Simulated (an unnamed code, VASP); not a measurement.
# Ni: VASP beside the unnamed code

```
Ni
1.0
    -1.27302    1.27302    1.49441
     1.27302   -1.27302    1.49441
     1.27302    1.27302   -1.49441
Ni
1
Direct
  0.00000 0.00000 0.00000
```

Change from the starting cell: strain -0.080 along x and y, +0.080 along z, atoms carried along.

Alike in both runs: task single point; functional PBEsol; k mesh 24 × 24 × 24; occupations gaussian, width 0.15 eV; collinear spin.

```csv
,VASP,unnamed code
version,VASP 6.6.1,unnamed code
potentials or method,"VASP PAW PBE potentials, release 64 (Ni)","scalar-relativistic, plane waves, PAW"
plane-wave cutoff (eV),600,420
valence electrons in the cell,10,18
```

```csv
,VASP,unnamed code,unnamed code less VASP
gap on the k mesh at the Fermi level (eV),none,none,-
pressure (GPa),19.7,20.3,+0.58
"traceless stress, the component that is largest in VASP (GPa)",7.86,8.23,+0.372
net moment per atom (μB),0.54,0.55,+0.009
size of the moment on the site where the two differ most (μB),0.54,0.58,+0.037
```

VASP's potentials were made for PBE, not for PBEsol. Site moments also hang on the region over which each program counts them. A gap of «none» marks a metal or a gap that the smearing closes. VASP's potentials hold 10 valence electrons a cell and the unnamed code's 18, so a difference there can come from the potentials and not from the codes.

Time and hardware:

|  | VASP | unnamed code |
| --- | --- | --- |
| wall time | not given | 38 s |
| run on | 1 core | 1 thread |
| processor | virtual AMD Turin | Intel Xeon Platinum 8259CL (Skylake/Cascade Lake) |
| launch command | `mpirun -np 1 vasp_std > vasp.out` | `dft run input.yaml --threads 1 --pin off --max-ram 2560MiB --backend cpu --events-out ev --progress --plain --runs-dir out` |

Each run was timed once on a shared host, so it is rough. A time includes anything else that the run computed. The unnamed code was a development build.
